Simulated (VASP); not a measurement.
# MgTe (P6_3mc) in VASP: further runs

Runs on MgTe. Level: PBEsol. Tasks: single point, relaxation of cell and atoms.

All numbers are computed with VASP 6.6.1; they aren't measurements. Logs are shortened: lines on timing, memory, paths and dates and some standing lists are left out, and cuts for length are marked.

### 1 The cell of the first run

Symmetry: P6_3mc, No. 186, hexagonal system. The conventional cell has a = 4.384 Å, b = 4.384 Å, c = 6.981 Å, α = 90.00°, β = 90.00°, γ = 120.00°. Within 3.5 Å of Mg (site symmetry 3m) lie 4 Te at 2.66 to 2.67 Å. Within 3.5 Å of Te (site symmetry 3m) lie 4 Mg at 2.66 to 2.67 Å.

### 2 Single point, PBEsol

The input, INCAR:

```
SYSTEM = MgTe
ALGO     = Normal         ! electronic algorithm
EDIFF    = 1E-6           ! SCF threshold, eV
ENCUT    = 600            ! plane-wave cutoff, eV
GGA      = PS             ! functional
GGA_COMPAT= .False.      
ISIF     = 2              ! what is computed and relaxed
ISMEAR   = 0              ! smearing method
LASPH    = .True.         ! aspherical terms in the spheres
LCHARG   = .True.         ! write CHGCAR
LELF     = .True.         ! ELF
LREAL    = .False.        ! projectors in reciprocal space
LVHAR    = .True.       
LWAVE    = .False.        ! write WAVECAR
NBANDS   = 16             ! bands
NELM     = 120            ! most SCF steps
PREC     = Accurate       ! precision mode
SIGMA    = 0.1            ! smearing width, eV
```

The input, KPOINTS:

```
k-points
0
Gamma
  6 6 4
  0 0 0
```

The input, POSCAR:

```
MgTe
1.0
    4.3842777139      0.0000000000      0.0000000000
   -2.1921388570      3.7968958775      0.0000000000
    0.0000000000      0.0000000000      6.9812472453
Mg Te
2 2
Direct
    0.6666666667      0.3333333333      0.4962629880
    0.3333333333      0.6666666667      0.9962629880
    0.3333333333      0.6666666667      0.3787360120
    0.6666666667      0.3333333333      0.8787360120
```

Potentials or basis: VASP PAW PBE potentials, release 64 (Mg, Te).

On the command line:

```console
cat potpaw_PBE.64/Mg/POTCAR potpaw_PBE.64/Te/POTCAR > POTCAR
mpirun -np 1 vasp_std > vasp.out
```

OUTCAR:

```text
SYSTEM = MgTe
   EDIFF = 1E-6
   ENCUT = 600
   GGA = PS
   ISIF = 2
   ISMEAR = 0
   LASPH = .True.
   LREAL = .False.
   NELM = 120
   PREC = Accurate

 ion  position               nearest neighbor table
   1  0.667  0.333  0.496-   3 2.66   3 2.66   3 2.66   4 2.67
   2  0.333  0.667  0.996-   4 2.66   4 2.66   4 2.66   3 2.67
   3  0.333  0.667  0.379-   1 2.66   1 2.66   1 2.66   2 2.67
   4  0.667  0.333  0.879-   2 2.66   2 2.66   2 2.66   1 2.67

  LATTYP: Found a hexagonal cell.
 ALAT       =     4.3842777139
 C/A-ratio  =     1.5923369141

  Lattice vectors:

 A1 = (   4.3842777139,   0.0000000000,   0.0000000000)
 A2 = (  -2.1921388570,   3.7968958775,   0.0000000000)
 A3 = (   0.0000000000,   0.0000000000,   6.9812472453)

Analysis of symmetry for initial positions (statically):
=====================================================================
 Subroutine PRICEL returns:
 Original cell was already a primitive cell.

 Routine SETGRP: Setting up the symmetry group for a
 hexagonal supercell.

 Subroutine GETGRP returns: Found 12 space group operations
 (whereof  6 operations were pure point group operations)
 out of a pool of 24 trial point group operations.

The static configuration has the point symmetry C_3v.
 The point group associated with its full space group is C_6v.

Analysis of symmetry for dynamics (positions and initial velocities):
=====================================================================
 Subroutine PRICEL returns:
 Original cell was already a primitive cell.

 Routine SETGRP: Setting up the symmetry group for a
 hexagonal supercell.

 Subroutine GETGRP returns: Found 12 space group operations
 (whereof  6 operations were pure point group operations)
 out of a pool of 24 trial point group operations.

The dynamic configuration has the point symmetry C_3v.
 The point group associated with its full space group is C_6v.

 Subroutine INISYM returns: Found 12 space group operations
 (whereof  6 operations are pure point group operations),
 and found     1 'primitive' translations

----------------------------------------------------------------------------------------

                                     Primitive cell

  volume of cell :     116.2144

  direct lattice vectors                    reciprocal lattice vectors
     4.384277714  0.000000000  0.000000000     0.228087741  0.131686519  0.000000000
    -2.192138857  3.796895877  0.000000000     0.000000000  0.263373037  0.000000000
     0.000000000  0.000000000  6.981247245     0.000000000  0.000000000  0.143240880

  length of vectors
     4.384277714  4.384277714  6.981247245     0.263373037  0.263373037  0.143240880

  position of ions in fractional coordinates (direct lattice)
     0.666666667  0.333333333  0.496262988
     0.333333333  0.666666667  0.996262988
     0.333333333  0.666666667  0.378736012
     0.666666667  0.333333333  0.878736012

  ion indices of the primitive-cell ions
   primitive index   ion index
                 1           1
                 2           2
                 3           3
                 4           4

----------------------------------------------------------------------------------------

 KPOINTS: k-points

Automatic generation of k-mesh.
 Grid dimensions read from file:
 generate k-points for:    6    6    4

 Generating k-lattice:

  Cartesian coordinates                     Fractional coordinates (reciprocal lattice)
     0.038014624  0.021947753  0.000000000     0.166666667  0.000000000  0.000000000
     0.000000000  0.043895506  0.000000000     0.000000000  0.166666667  0.000000000
     0.000000000  0.000000000  0.035810220     0.000000000  0.000000000  0.250000000

  Length of vectors
     0.043895506  0.043895506  0.035810220

  Shift w.r.t. Gamma in fractional coordinates (k-lattice)
     0.000000000  0.000000000  0.000000000

 Subroutine IBZKPT returns following result:
 ===========================================

 Found     21 irreducible k-points:

 Following reciprocal coordinates:
            Coordinates               Weight
  0.000000  0.000000  0.000000      1.000000
  0.166667  0.000000  0.000000      6.000000
  0.333333  0.000000  0.000000      6.000000
  0.500000 -0.000000  0.000000      3.000000
  0.166667  0.166667  0.000000      6.000000
  0.333333  0.166667  0.000000     12.000000
[... 13 lines left out ...]
  0.333333  0.166667  0.500000     12.000000
  0.333333  0.333333  0.500000      2.000000
   k-points           NKPTS =     21   k-points in BZ     NKDIM =     21   number of bands    NBANDS=     16
   number of dos      NEDOS =    301   number of ions     NIONS =      4
   total plane-waves  NPLWV =  72576
   dimension x,y,z NGX =    36 NGY =   36 NGZ =   56
   dimension x,y,z NGXF=    72 NGYF=   72 NGZF=  112
   ions per type =               2   2
   NGX,Y,Z   is equivalent  to a cutoff of  13.65, 13.65, 13.34 a.u.
   NGXF,Y,Z  is equivalent  to a cutoff of  27.30, 27.30, 26.67 a.u.
 SYSTEM =  MgTe
   PREC   = accura    normal or accurate (medium, high low for compatibility)
   ISTART =      0    job   : 0-new  1-cont  2-samecut
   ICHARG =      2    charge: 1-file 2-atom 10-const
   ISPIN  =      1    spin polarized calculation?
   LNONCOLLINEAR =      F non collinear calculations
   LSORBIT =      F    spin-orbit coupling
   LASPH  =      T    aspherical Exc in radial PAW
   ENCUT  =  600.0 eV  44.10 Ry    6.64 a.u.   8.76  8.76 13.94*2*pi/ulx,y,z
   NELM   =    120;   NELMIN=  2; NELMDL= -5     # of ELM steps
   EDIFF  = 0.1E-05   stopping-criterion for ELM
   LREAL  =      F    real-space projection
   EDIFFG = 0.1E-04   stopping-criterion for IOM
   NSW    =      0    number of steps for IOM
   IBRION =     -1    ionic relax: 0-MD 1-quasi-New 2-CG
   NFREE  =      0    steps in history (QN), initial steepest desc. (CG)
   ISIF   =      2    stress and relaxation
   ISYM   =      2    0-nonsym 1-usesym 2-fastsym
   POTIM  = 0.5000    time-step for ionic-motion
   TEBEG  =    0.0;   TEEND  =   0.0 temperature during run
   PSTRESS=    0.0 pullay stress
   NELECT =      16.0000    total number of electrons
   NUPDOWN=      -1.0000    fix difference up-down
   EMIN   =  10.00;   EMAX   =-10.00  energy-range for DOS
   EFERMI =   0.00;   METHOD = LEGACY
   ISMEAR =     0;   SIGMA  =   0.10  broadening in eV -4-tet -1-fermi 0-gaus
   EFERMI_NEDOS =   21; number of points for ismear=-14 and -15
   IALGO  =     38    algorithm
   IMIX   =      4    mixing-type and parameters
     AMIX     =   0.40;   BMIX     =  1.00
     AMIX_MAG =   1.60;   BMIX_MAG =  1.00
  volume/ion in A,a.u.               =      29.05       196.06
  Fermi-wavevector in a.u.,A,eV,Ry     =   0.845334  1.597449  9.722577  0.714589
  Thomas-Fermi vector in A             =   1.960505
   LORBIT       =      0    0 simple, 1 ext, 2 COOP (PROOUT), +10 PAW based schemes
   GGA     = PS    functional components
   LHFCALC =     F    Hartree Fock is set to
   AEXX    =    0.0000 exact exchange contribution
   IVDW    =     0    specifies the selected vdW correction
   LEPSILON=     F    determine dielectric tensor
   LRPA    =     F    only Hartree local field effects (RPA)
 non-spin polarized calculation
 Gauss-broadening in eV      SIGMA  =   0.10
  energy-cutoff  :      600.00
  volume of cell :      116.21
 maximum number of plane-waves:      3910
 NGX is ok and might be reduce to    36
   NGX = 17   NGY = 17   NGZ = 27

 number of electron      16.0000000 magnetization

 Free energy of the ion-electron system (eV)
  ---------------------------------------------------
  ext. energy  EPLUGINS =         0.00000000
  ---------------------------------------------------
  free energy    TOTEN  =       -13.46049030 eV

  energy without entropy =      -13.46049030  energy(sigma->0) =      -13.46049030

 E-fermi :   3.5659     XC(G=0):  -8.5631

 val. band max:        3.0969602529   @ k =   0.0000   0.0000   0.0000
 cond. band min:       5.8921204884   @ k =   0.5000  -0.0000   0.0000
 fundamental gap:      2.7951602355
 Fermi energy:         3.5658870117

 k-point     1 :       0.0000    0.0000    0.0000
  band No.  band energies     occupation
      1      -7.8651      2.00000
      2      -6.9758      2.00000
      3      -0.8640      2.00000
      4       2.2825      2.00000
      5       2.2825      2.00000
      6       2.9098      2.00000
[... 8 lines left out ...]
     15       9.3858      0.00000
     16      10.1944      0.00000

 k-point     2 :       0.1667    0.0000    0.0000
  band No.  band energies     occupation
      1      -7.7126      2.00000
      2      -6.8951      2.00000
      3      -0.6555      2.00000
      4       1.2758      2.00000
      5       1.8862      2.00000
      6       1.9949      2.00000
[... 8 lines left out ...]
     15       9.5458      0.00000
     16       9.7692      0.00000

 k-point     3 :       0.3333    0.0000    0.0000
  band No.  band energies     occupation
      1      -7.3365      2.00000
      2      -6.7572      2.00000
      3      -0.2908      2.00000
      4       0.1592      2.00000
      5       0.5570      2.00000
      6       1.5665      2.00000
[... 8 lines left out ...]
     15      10.2968      0.00000
     16      11.0208      0.00000

 k-point     4 :       0.5000   -0.0000    0.0000
  band No.  band energies     occupation
      1      -7.0621      2.00000
      2      -6.7459      2.00000
      3      -0.6568      2.00000
      4      -0.0495      2.00000
      5       0.5877      2.00000
      6       1.3913      2.00000
[... 8 lines left out ...]
     15      10.5806      0.00000
     16      11.4897      0.00000
[... 267 lines left out ...]
 k-point    19 :       0.1667    0.1667    0.5000
  band No.  band energies     occupation
      1      -7.1394      2.00000
      2      -7.1394      2.00000
      3       0.0209      2.00000
      4       0.0209      2.00000
      5       1.6609      2.00000
      6       1.6609      2.00000
[... 8 lines left out ...]
     15      10.0811      0.00000
     16      10.0811      0.00000

 k-point    20 :       0.3333    0.1667    0.5000
  band No.  band energies     occupation
      1      -6.9043      2.00000
      2      -6.9043      2.00000
      3      -0.5702      2.00000
      4      -0.5702      2.00000
      5       1.1521      2.00000
      6       1.1521      2.00000
[... 8 lines left out ...]
     15      10.7210      0.00000
     16      10.7210      0.00000

 k-point    21 :       0.3333    0.3333    0.5000
  band No.  band energies     occupation
      1      -6.8213      2.00000
      2      -6.8213      2.00000
      3      -0.5126      2.00000
      4      -0.5126      2.00000
      5       0.5290      2.00000
      6       0.5290      2.00000
[... 8 lines left out ...]
     15      10.3703      0.00000
     16      10.3703      0.00000

------------------------ aborting loop because EDIFF is reached ----------------------------------------

  FORCE on cell =-STRESS in cart. coord.  units (eV):
  Direction    XX          YY          ZZ          XY          YZ          ZX
  --------------------------------------------------------------------------------------
  -------------------------------------------------------------------------------------
  Total        4.8699149      4.8699149      5.0322188     -0.0000000      0.0000000      0.0000000
  in kB       67.1385867     67.1385867     69.3761724     -0.0000000      0.0000000      0.0000000
  external PRESSURE =      67.8844486 kB  Pullay stress =       0.0000000 kB

 VOLUME and BASIS-vectors are now :
 -----------------------------------------------------------------------------
  energy-cutoff  :      600.00
  volume of cell :      116.21
      direct lattice vectors                 reciprocal lattice vectors
     4.384277714  0.000000000  0.000000000     0.228087741  0.131686519  0.000000000
    -2.192138857  3.796895877  0.000000000     0.000000000  0.263373037  0.000000000
     0.000000000  0.000000000  6.981247245     0.000000000  0.000000000  0.143240880

 POSITION                                       TOTAL-FORCE (eV/Angst)
 -----------------------------------------------------------------------------------
      2.19214      1.26563      3.46453         0.000000      0.000000      0.007045
     -0.00000      2.53126      6.95516         0.000000     -0.000000      0.007045
     -0.00000      2.53126      2.64405         0.000000      0.000000     -0.007045
      2.19214      1.26563      6.13467        -0.000000     -0.000000     -0.007045
 -----------------------------------------------------------------------------------
    total drift:                               -0.000000      0.000000     -0.000115

  FREE ENERGIE OF THE ION-ELECTRON SYSTEM (eV)
  ---------------------------------------------------
  free  energy   TOTEN  =       -13.4604903039 eV

  energy  without entropy=      -13.4604903039  energy(sigma->0) =      -13.46049030
```

Wall time 54 s (1 thread of Intel Xeon 8259CL, shared host); peak memory 0.27 GiB.

Results:

```
Free energy            : -13.4605 eV
Pressure               : 6.8 GPa
Largest force          : 0.007 eV/Å
Band gap on the k mesh : 2.80 eV (least direct gap 2.94 eV)
```

Forces on the atoms (eV/Å):
```
Mg   0.000  0.000  0.007
Mg   0.000  0.000  0.007
Te   0.000  0.000 -0.007
Te   0.000  0.000 -0.007
```

Levels at points of the mesh, in eV from the valence-band top:
| k point | band 4 | band 5 | band 6 | band 7 | band 8 | band 9 | band 10 | band 11 | band 12 | band 13 |
| --- | --- | --- | --- | --- | --- | --- | --- | --- | --- | --- |
| (0.00, 0.00, 0.00) | -0.81 | -0.81 | -0.19 | -0.19 | 0.00 | 2.94 | 2.95 | 5.17 | 5.17 | 5.88 |
| (0.50, 0.00, 0.00) | -3.15 | -2.51 | -1.71 | -1.37 | -0.68 | 2.80 | 3.82 | 4.36 | 5.36 | 7.10 |
| (0.00, 0.00, 0.50) | -2.39 | -0.52 | -0.52 | -0.52 | -0.52 | 3.63 | 3.63 | 5.40 | 5.40 | 5.40 |
| (0.50, 0.00, 0.50) | -3.88 | -1.26 | -1.26 | -1.14 | -1.14 | 3.08 | 3.08 | 4.12 | 4.12 | 7.24 |

Caveat: the cell stands under pressure; the PAW data sets were made with another functional, which shifts forces and pressure a little; spin-orbit coupling is left out, which moves the levels of the heavy elements. A k mesh can miss the band edges.

### 3 Single point, PBEsol

This run uses another cell than the first one, of 33.38 Å³/atom.

The input, INCAR:

```
  PREC = Accurate
  ENCUT = 600
  EDIFF = 1E-6
  ISMEAR = 0
  SIGMA = 0.02
  LREAL = F
  LASPH = T
  NELM = 120
  ALGO = Normal
  ISIF = 2
  LWAVE = F
  LCHARG = T
  GGA = PS
  LELF = T
  LVHAR = T
  NBANDS = 16
  GGA_COMPAT = F
```

The input, KPOINTS:

```
Automatic mesh
0
Gamma
  6 6 4
```

The input, POSCAR:

```
MgTe
1.0
    4.5620277146      0.0000000000      0.0000000000
   -2.2810138573      3.9508318936      0.0000000000
    0.0000000000      0.0000000000      7.4079165982
Mg Te
2 2
Direct
    0.6666666667      0.3333333333      0.4989921008
    0.3333333333      0.6666666667      0.9989921008
    0.3333333333      0.6666666667      0.3760068992
    0.6666666667      0.3333333333      0.8760068992
```

Potentials or basis: VASP PAW PBE potentials, release 64 (Mg, Te).

On the command line:

```console
cat potpaw_PBE.64/Mg/POTCAR potpaw_PBE.64/Te/POTCAR > POTCAR
mpirun -np 1 vasp_std > vasp.out
```

Wall time 82 s (1 thread of Intel Xeon 8259CL, shared host); peak memory 0.29 GiB.

Results (log left out):

* Free energy: -13.7911 eV
* Pressure: 0.0 GPa
* Band gap on the k mesh: 2.39 eV

Levels at points of the mesh, in eV from the valence-band top:
```tsv
k point	band 6	band 7	band 8	band 9	band 10	band 11
(0.00, 0.00, 0.00)	-0.02	-0.02	0.00	2.39	2.90	5.23
(0.50, 0.00, 0.00)	-1.27	-1.04	-0.47	3.06	3.80	4.19
(0.00, 0.00, 0.50)	-0.28	-0.28	-0.28	3.39	3.39	5.48
(0.50, 0.00, 0.50)	-0.91	-0.91	-0.91	3.13	3.13	4.19
```

Caveat: the PAW data sets were made with another functional, which shifts forces and pressure a little; spin-orbit coupling is left out, which moves the levels of the heavy elements.

(Part 1 of 2 ends here.)
